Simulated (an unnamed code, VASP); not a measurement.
## One calculation of WC, two programs

INCAR

```
ALGO     = Normal         # electronic algorithm
EDIFF    = 1E-6           # SCF threshold, eV
ENCUT    = 1300           # plane-wave cutoff, eV
GGA      = PE             # functional
GGA_COMPAT= F            
ISIF     = 2              # what is computed and relaxed
ISMEAR   = 0              # smearing method
LASPH    = T              # aspherical terms in the spheres
LCHARG   = F              # write CHGCAR
LREAL    = F              # projectors in reciprocal space
LWAVE    = F              # write WAVECAR
NBANDS   = 26             # bands
NELM     = 120            # most SCF steps
PREC     = Accurate       # precision mode
SIGMA    = 0.1            # smearing width, eV
```

The input KPOINTS:

```
k-points
0
Gamma
  6 6 4
```

Contents of POSCAR:

```
WC
1.0
    2.9477306221      0.0000000000      0.0000000000
   -1.4738653111      2.5528096023      0.0000000000
    0.0000000000      0.0000000000      5.4933170941
W C
2 2
Direct
    0.3333333333      0.6666666667      0.2500000000
    0.6666666667      0.3333333333      0.7500000000
    0.0000000000      0.0000000000      0.0000000000
    0.0000000000      0.0000000000      0.5000000000
```

Input for the unnamed code:

```yaml
crystal:
  lattice:
    - [2.9477306221, 0.0, 0.0]
    - [-1.4738653111, 2.5528096023, 0.0]
    - [0.0, 0.0, 5.4933170941]
  atoms:
    - { symbol: W, position: [0.3333333333, 0.6666666667, 0.25] }
    - { symbol: W, position: [0.6666666667, 0.3333333333, 0.75] }
    - { symbol: C, position: [0.0, 0.0, 0.0] }
    - { symbol: C, position: [0.0, 0.0, 0.5] }
basis:
  ecutwfc: 420
kpoints:
  mp_grid: { grid: [6, 6, 4] }
hamiltonian:
  xc: pbe
scf:
  occupations: { method: gaussian, width: 0.1 }
  lower_state_search: "off"
output:
  forces: true
  stress: true
  eigenvalues: true
```

Change from the starting cell: species swapped into the BiPd type (P6_3/mmc, No. 194).

Alike in both runs: task single point; functional PBE; k mesh 6 × 6 × 4; occupations gaussian, width 0.1 eV; no spin polarisation.

|  | VASP | unnamed code |
| --- | --- | --- |
| version | VASP 6.6.1 | unnamed code |
| potentials or method | VASP PAW PBE potentials, release 64 (W_sv, C_h) | scalar-relativistic, plane waves, PAW |
| plane-wave cutoff (eV) | 1300 | 420 |
| valence electrons in the cell | 36 | 36 |

The unnamed code gave:

- gap on the k mesh at the Fermi level (eV): none
- pressure (GPa): 0.1
- traceless stress, the component that is largest in VASP (GPa): 0.68

Q: What did VASP give for the same quantities?

A: gap on the k mesh at the Fermi level (eV): none; pressure (GPa): 1.2; traceless stress, the component that is largest in VASP (GPa): 0.76.

A gap of «none» marks a metal or a gap that the smearing closes.

The k mesh is coarse, so the values compare programs but aren't converged. Neither program's run includes spin-orbit coupling.

How long it took:

|  | unnamed code | VASP |
| --- | --- | --- |
| wall time | 1.1 s | not given |
| run on | 1 thread | 1 core |
| processor | Arm Neoverse V2 | AMD EPYC 7R43 (Zen 3) |
| launch command | `dft run input.yaml --threads 1 --pin off --max-ram 2560MiB --backend cpu --events-out ev --progress --plain --runs-dir out` | `mpirun -np 1 vasp_std > vasp.out` |

Each time is that of a single run on a shared host, so it is rough. A run may also have computed things that aren't shown. The unnamed code was a development build.
